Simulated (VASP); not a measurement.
A run of VASP 6.6.1 is set up as follows.

Contents of INCAR:

```
SYSTEM = PdPt
  ALGO = Normal
  EDIFF = 1E-6
  ENCUT = 520
  ISIF = 2
  ISMEAR = -1
  LASPH = .True.
  LCHARG = .False.
  LREAL = .False.
  LWAVE = .False.
  NBANDS = 39
  NELM = 80
  PREC = Accurate
  SIGMA = 0.1
```

File KPOINTS:

```
k-points
0
Gamma
  7 7 3
  0 0 0
```

The input POSCAR:

```
PdPt
1.0
    1.3834010000      0.7987070000      4.5603670000
   -1.3834010000      0.7987070000      4.5603670000
    0.0000000000     -4.7922420000     13.6811010000
Pd Pt
3 3
Direct
    0.0000000000      0.0000000000      0.0000000000
    0.0000000000      0.0000000000      0.3333333333
    0.0000000000      0.0000000000      0.6666666667
    0.5000000000      0.5000000000      0.1666666667
    0.5000000000      0.5000000000      0.5000000000
    0.5000000000      0.5000000000      0.8333333333
```

Potentials or basis: VASP PAW LDA potentials, release 64 (Pd, Pt).

The run is started by

```bash
$ cat potpaw_LDA.64/Pd/POTCAR potpaw_LDA.64/Pt/POTCAR > POTCAR
$ mpirun -np 1 vasp_std > vasp.out
```

Problem. Estimate the band gap on the k mesh.

Solution. Zero (bands 30 and 31 overlap by 0.95 eV).

Problem. What does it give for the pressure?

Solution. -10.4 GPa.

Stress tensor (GPa, compression positive):
```
-10.79   0.00   0.00
  0.00  -9.67  -0.11
  0.00  -0.11 -10.59
```

Caveat: the k points lie up to 0.36 Å⁻¹ apart, too coarse for converged energies and pressures of a metal; spin-orbit coupling is left out, which moves the levels of the heavy elements.

Run time: the LDA single point behind this (6 atoms in its input) took 2.6 min of wall time on one MPI rank of Intel Xeon 6975P-C (Granite Rapids). The host was shared with other jobs.
